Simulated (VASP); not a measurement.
# HfBe2Si2 (C2/m) in VASP: relaxation of cell and atoms with PBE

Aim: the relaxation of cell and atoms of HfBe2Si2 with PBE.

Everything below comes from runs of VASP 6.6.1. Logs are shortened: lines on timing, memory, paths and dates and some standing lists are left out, and cuts for length are marked.

### 1 The cell of the first run

It takes space group C2/m (No. 12, monoclinic). The conventional cell has a = 6.589 Å, b = 3.785 Å, c = 5.745 Å, α = 90.00°, β = 97.48°, γ = 90.00°. Within 3.6 Å of Hf (site symmetry 2/m) lie 6 Si at 2.76 to 2.84 Å and 6 Be at 2.77 to 2.82 Å. Be (site symmetry m) has 4 Si at 2.18 to 2.38 Å and 3 Hf at 2.77 to 2.82 Å and 2 Be at 2.90 Å within 3.0 Å. Si (site symmetry m) has 4 Be at 2.18 to 2.38 Å and 1 Si at 2.61 Å and 3 Hf at 2.76 to 2.84 Å within 2.9 Å.

### 2 Relaxation of cell and atoms, PBE

INCAR

```
  ALGO = Normal
  EDIFF = 1E-7
  EDIFFG = -0.01
  ENCUT = 600
  GGA = PE
  GGA_COMPAT = F
  IBRION = 2
  ISIF = 3
  ISMEAR = 0
  LASPH = T
  LCHARG = F
  LREAL = F
  LWAVE = F
  NELM = 120
  NELMIN = 4
  NSW = 100
  PREC = Accurate
  SIGMA = 0.1
```

KPOINTS

```
k-points
0
Gamma
  12 12 8
```

POSCAR

```
HfBe2Si2
1.0
    3.2946832932     -1.8926484322      0.0000000000
    3.2946832932      1.8926484322      0.0000000000
   -0.7479027539      0.0000000000      5.6956930548
Hf Be Si
1 2 2
Direct
    0.0000000000      0.0000000000      0.0000000000
    0.2911487185      0.2911487185      0.6920080896
    0.7088512815      0.7088512815      0.3079919104
    0.3776880238      0.3776880238      0.3026800902
    0.6223119762      0.6223119762      0.6973199098
```

Potentials or basis: VASP PAW PBE potentials, release 64 (Hf_pv, Be, Si).

On the command line:

```
> cat potpaw_PBE.64/Hf_pv/POTCAR potpaw_PBE.64/Be/POTCAR potpaw_PBE.64/Si/POTCAR > POTCAR
> mpirun -np 1 vasp_std > vasp.out
```

OUTCAR:

```text
EDIFF = 1E-7
   EDIFFG = -0.01
   ENCUT = 600
   GGA = PE
   IBRION = 2
   ISIF = 3
   ISMEAR = 0
   LASPH = T
   LREAL = F
   NELM = 120
   NELMIN = 4
   NSW = 100
   PREC = Accurate

 ion  position               nearest neighbor table
   1  0.000  0.000  0.000-   5 2.76   5 2.76   4 2.76   4 2.76   2 2.77   3 2.77   2 2.82   3 2.82
                             2 2.82   3 2.82   4 2.84   5 2.84
   2  0.291  0.291  0.692-   5 2.18   5 2.20   5 2.20   4 2.38   1 2.77   1 2.82   1 2.82
   3  0.709  0.709  0.308-   4 2.18   4 2.20   4 2.20   5 2.38   1 2.77   1 2.82   1 2.82
   4  0.378  0.378  0.303-   3 2.18   3 2.20   3 2.20   2 2.38   5 2.61   1 2.76   1 2.76   1 2.84

   5  0.622  0.622  0.697-   2 2.18   2 2.20   2 2.20   3 2.38   4 2.61   1 2.76   1 2.76   1 2.84

  LATTYP: Found a base centered monoclinic cell.
 ALAT       =     6.5893665864
 B/A-ratio  =     0.5744553463
 C/A-ratio  =     0.8717965163
 COS(beta)  =    -0.1301926101

  Lattice vectors:

 A1 = (   3.2946832932,  -1.8926484322,   0.0000000000)
 A2 = (   3.2946832932,   1.8926484322,   0.0000000000)
 A3 = (  -0.7479027539,   0.0000000000,   5.6956930548)

Analysis of symmetry for initial positions (statically):
=====================================================================
 Subroutine PRICEL returns:
 Original cell was already a primitive cell.

 Routine SETGRP: Setting up the symmetry group for a
 base centered monoclinic supercell.

 Subroutine GETGRP returns: Found  4 space group operations
 (whereof  4 operations were pure point group operations)
 out of a pool of  4 trial point group operations.

The static configuration has the point symmetry C_2h.

Analysis of symmetry for dynamics (positions and initial velocities):
=====================================================================
 Subroutine PRICEL returns:
 Original cell was already a primitive cell.

 Routine SETGRP: Setting up the symmetry group for a
 base centered monoclinic supercell.

 Subroutine GETGRP returns: Found  4 space group operations
 (whereof  4 operations were pure point group operations)
 out of a pool of  4 trial point group operations.

The dynamic configuration has the point symmetry C_2h.

 Subroutine INISYM returns: Found  4 space group operations
 (whereof  4 operations are pure point group operations),
 and found     1 'primitive' translations

----------------------------------------------------------------------------------------

                                     Primitive cell

  volume of cell :      71.0330

  direct lattice vectors                    reciprocal lattice vectors
     3.294683293 -1.892648432  0.000000000     0.151759655 -0.264180072  0.019927595
     3.294683293  1.892648432  0.000000000     0.151759655  0.264180072  0.019927595
    -0.747902754  0.000000000  5.695693055     0.000000000  0.000000000  0.175571259

  length of vectors
     3.799612624  3.799612624  5.744586835     0.305318215  0.305318215  0.175571259

  position of ions in fractional coordinates (direct lattice)
     0.000000000  0.000000000  0.000000000
     0.291148718  0.291148718  0.692008090
     0.708851282  0.708851282  0.307991910
     0.377688024  0.377688024  0.302680090
     0.622311976  0.622311976  0.697319910

  ion indices of the primitive-cell ions
   primitive index   ion index
                 1           1
                 2           2
                 3           3
                 4           4
                 5           5

----------------------------------------------------------------------------------------

 KPOINTS: k-points

Automatic generation of k-mesh.
 Grid dimensions read from file:
 generate k-points for:   12   12    8

 Generating k-lattice:

  Cartesian coordinates                     Fractional coordinates (reciprocal lattice)
     0.012646638 -0.022015006  0.001660633     0.083333333  0.000000000  0.000000000
     0.012646638  0.022015006  0.001660633     0.000000000  0.083333333  0.000000000
     0.000000000  0.000000000  0.021946407     0.000000000  0.000000000  0.125000000

  Length of vectors
     0.025443185  0.025443185  0.021946407

  Shift w.r.t. Gamma in fractional coordinates (k-lattice)
     0.000000000  0.000000000  0.000000000

 Subroutine IBZKPT returns following result:
 ===========================================

 Found    320 irreducible k-points:

 Following reciprocal coordinates:
            Coordinates               Weight
  0.000000  0.000000  0.000000      1.000000
  0.083333  0.000000  0.000000      4.000000
  0.166667  0.000000 -0.000000      4.000000
  0.250000  0.000000 -0.000000      4.000000
  0.333333  0.000000 -0.000000      4.000000
  0.416667 -0.000000  0.000000      4.000000
[... 16 lines left out ...]
  0.500000  0.166667 -0.000000      4.000000
 -0.416667  0.166667 -0.000000      4.000000
 [... further k-points ...]
   k-points           NKPTS =    320   k-points in BZ     NKDIM =    320   number of bands    NBANDS=     15
   number of dos      NEDOS =    301   number of ions     NIONS =      5
   total plane-waves  NPLWV =  43200
   dimension x,y,z NGX =    30 NGY =   30 NGZ =   48
   dimension x,y,z NGXF=    60 NGYF=   60 NGZF=   96
   ions per type =               1   2   2
   NGX,Y,Z   is equivalent  to a cutoff of  13.13, 13.13, 13.89 a.u.
   NGXF,Y,Z  is equivalent  to a cutoff of  26.25, 26.25, 27.78 a.u.
 SYSTEM =  unknown system
   PREC   = accura    normal or accurate (medium, high low for compatibility)
   ISTART =      0    job   : 0-new  1-cont  2-samecut
   ICHARG =      2    charge: 1-file 2-atom 10-const
   ISPIN  =      1    spin polarized calculation?
   LNONCOLLINEAR =      F non collinear calculations
   LSORBIT =      F    spin-orbit coupling
   LASPH  =      T    aspherical Exc in radial PAW
   ENCUT  =  600.0 eV  44.10 Ry    6.64 a.u.   7.59  7.59 11.47*2*pi/ulx,y,z
   NELM   =    120;   NELMIN=  4; NELMDL= -5     # of ELM steps
   EDIFF  = 0.1E-06   stopping-criterion for ELM
   LREAL  =      F    real-space projection
   EDIFFG = -.1E-01   stopping-criterion for IOM
   NSW    =    100    number of steps for IOM
   IBRION =      2    ionic relax: 0-MD 1-quasi-New 2-CG
   NFREE  =      1    steps in history (QN), initial steepest desc. (CG)
   ISIF   =      3    stress and relaxation
   ISYM   =      2    0-nonsym 1-usesym 2-fastsym
   POTIM  = 0.5000    time-step for ionic-motion
   TEBEG  =    0.0;   TEEND  =   0.0 temperature during run
   PSTRESS=    0.0 pullay stress
   NELECT =      22.0000    total number of electrons
   NUPDOWN=      -1.0000    fix difference up-down
   EMIN   =  10.00;   EMAX   =-10.00  energy-range for DOS
   EFERMI =   0.00;   METHOD = LEGACY
   ISMEAR =     0;   SIGMA  =   0.10  broadening in eV -4-tet -1-fermi 0-gaus
   EFERMI_NEDOS =   21; number of points for ismear=-14 and -15
   IALGO  =     38    algorithm
   IMIX   =      4    mixing-type and parameters
     AMIX     =   0.40;   BMIX     =  1.00
     AMIX_MAG =   1.60;   BMIX_MAG =  1.00
  volume/ion in A,a.u.               =      14.21        95.87
  Fermi-wavevector in a.u.,A,eV,Ry     =   1.107632  2.093122 16.692302  1.226850
  Thomas-Fermi vector in A             =   2.244149
   LORBIT       =      0    0 simple, 1 ext, 2 COOP (PROOUT), +10 PAW based schemes
   GGA     = PE    functional components
   LHFCALC =     F    Hartree Fock is set to
   AEXX    =    0.0000 exact exchange contribution
   IVDW    =     0    specifies the selected vdW correction
   LEPSILON=     F    determine dielectric tensor
   LRPA    =     F    only Hartree local field effects (RPA)
 conjugate gradient relaxation of ions
 non-spin polarized calculation
 Gauss-broadening in eV      SIGMA  =   0.10
  energy-cutoff  :      600.00
  volume of cell :       71.03
 maximum number of plane-waves:      2395
   NGX = 15   NGY = 15   NGZ = 23

--------------------------------------- Ionic step        1  -------------------------------------------

 number of electron      22.0000001 magnetization

 Free energy of the ion-electron system (eV)
  ---------------------------------------------------
  ext. energy  EPLUGINS =         0.00000000
  ---------------------------------------------------
  free energy    TOTEN  =       -29.40411962 eV

  energy without entropy =      -29.39864291  energy(sigma->0) =      -29.40138126

------------------------ aborting loop because EDIFF is reached ----------------------------------------

  FORCE on cell =-STRESS in cart. coord.  units (eV):
  Direction    XX          YY          ZZ          XY          YZ          ZX
  --------------------------------------------------------------------------------------
  -------------------------------------------------------------------------------------
  Total       -0.2105909     -0.0884220      0.2085804      0.0000000      0.0000000      0.0268427
  in kB       -4.7499603     -1.9943931      4.7046119      0.0000000      0.0000000      0.6054467
  external PRESSURE =      -0.6799138 kB  Pullay stress =       0.0000000 kB
[... 98 lines left out ...]
  FREE ENERGIE OF THE ION-ELECTRON SYSTEM (eV)
  ---------------------------------------------------
  free  energy   TOTEN  =       -29.4055707831 eV

  energy  without entropy=      -29.4001151949  energy(sigma->0) =      -29.40284299

[... ionic steps 4 to 7 ...]

--------------------------------------- Ionic step        8  -------------------------------------------

 number of electron      22.0000000 magnetization

------------------------ aborting loop because EDIFF is reached ----------------------------------------
[... 73 lines left out ...]
--------------------------------------- Ionic step       10  -------------------------------------------

 number of electron      22.0000000 magnetization

 Free energy of the ion-electron system (eV)
  ---------------------------------------------------
  ext. energy  EPLUGINS =         0.00000000
  ---------------------------------------------------
  free energy    TOTEN  =       -29.40628797 eV

  energy without entropy =      -29.40078416  energy(sigma->0) =      -29.40353607

 E-fermi :   6.7421     XC(G=0): -10.7270

 val. band max:        6.7411507258   @ k =  -0.0833  -0.2500   0.2500
 cond. band min:       6.7424057331   @ k =   0.0833   0.0833   0.2500
 fundamental gap:      0.0012550073
 Fermi energy:         6.7421124984

 k-point     1 :       0.0000    0.0000    0.0000
  band No.  band energies     occupation
      1     -24.1710      2.00000
      2     -24.1294      2.00000
      3     -24.1111      2.00000
      4      -4.8110      2.00000
      5      -0.8408      2.00000
      6       0.4593      2.00000
      7       4.5462      2.00000
      8       4.6446      2.00000
      9       6.2674      2.00000
     10       6.9664      0.00152
     11       6.9709      0.00121
     12       7.2921      0.00000
     13       7.6997      0.00000
     14       8.9784      0.00000
[... 401 lines left out ...]
      2     -24.1657      2.00000
      3     -24.1437      2.00000
      4      -2.4045      2.00000
      5      -1.0378      2.00000
      6       0.7871      2.00000
      7       2.3079      2.00000
      8       2.9955      2.00000
      9       3.5395      2.00000
     10       3.8893      2.00000
     11       4.9108      2.00000
     12       8.2167      0.00000
     13       9.0048      0.00000
     14       9.6699      0.00000
     15      10.2693      0.00000

 [... further k-points ...]
[... 5 lines left out ...]
  --------------------------------------------------------------------------------------
  -------------------------------------------------------------------------------------
  Total        0.0075530     -0.0030296     -0.0060130      0.0000000      0.0000000      0.0182563
  in kB        0.1702157     -0.0682767     -0.1355096      0.0000000      0.0000000      0.4114289
  external PRESSURE =      -0.0111902 kB  Pullay stress =       0.0000000 kB
[... 20 lines left out ...]
  FREE ENERGIE OF THE ION-ELECTRON SYSTEM (eV)
  ---------------------------------------------------
  free  energy   TOTEN  =       -29.4062879743 eV

  energy  without entropy=      -29.4007841595  energy(sigma->0) =      -29.40353607

 reached required accuracy - stopping structural energy minimisation
```

Wall time 29 min (1 thread of Oxide Virtual Turin-like, shared host); peak memory 0.56 GiB.

Results:

```yaml
Free_energy: -29.4063 eV
Relaxed_volume: 14.22 Å³/atom
Relaxed_cell: a = 3.793 Å, b = 3.793 Å, c = 5.760 Å, α = 96.29°, β = 96.29°, γ = 59.88°
Space_group_after_relaxing_to_0.1_Å: C2/m (No. 12)
Energy_gained_by_relaxing: 0.4 meV/atom
Ionic_steps: 10
Pressure_after_relaxing: 0.0 GPa
Largest_force_after_relaxing: 0.008 eV/Å
Band_gap_on_the_k_mesh: zero (bands 11 and 12 overlap by 1.49 eV)
```

Forces in eV/Å, atoms in the order of the input:
```
Hf   0.000  0.000  0.000
Be  -0.007  0.000  0.005
Be   0.007  0.000 -0.005
Si  -0.005  0.000  0.001
Si   0.005  0.000 -0.001
```

The path:
```tsv
step	energy change (eV)	largest force (eV/Å)	pressure (GPa)	volume (Å³)
1	0.0000	0.1095	-0.07	71.03
2	-0.0014	0.0464	0.12	70.97
3	-0.0015	0.0344	0.18	70.95
4	-0.0018	0.0271	-0.06	71.11
5	-0.0018	0.0241	-0.16	71.18
6	-0.0020	0.0163	-0.02	71.10
7	-0.0021	0.0136	0.03	71.07
8	-0.0021	0.0135	0.01	71.08
9	-0.0022	0.0135	0.00	71.09
10	-0.0022	0.0081	0.00	71.09
```

Final structure:
```yaml
crystal:
  lattice:
    - [3.28632, -1.89295, 0.00517]
    - [3.28632, 1.89295, 0.00517]
    - [-0.73702, 0.00000, 5.71295]
  atoms:
    - { symbol: Hf, position: [0.00000, 0.00000, 0.00000] }
    - { symbol: Be, position: [0.29230, 0.29230, 0.69224] }
    - { symbol: Be, position: [0.70770, 0.70770, 0.30776] }
    - { symbol: Si, position: [0.37547, 0.37547, 0.30113] }
    - { symbol: Si, position: [0.62453, 0.62453, 0.69887] }
```

Caveat: spin-orbit coupling is left out, which moves the levels of the heavy elements.
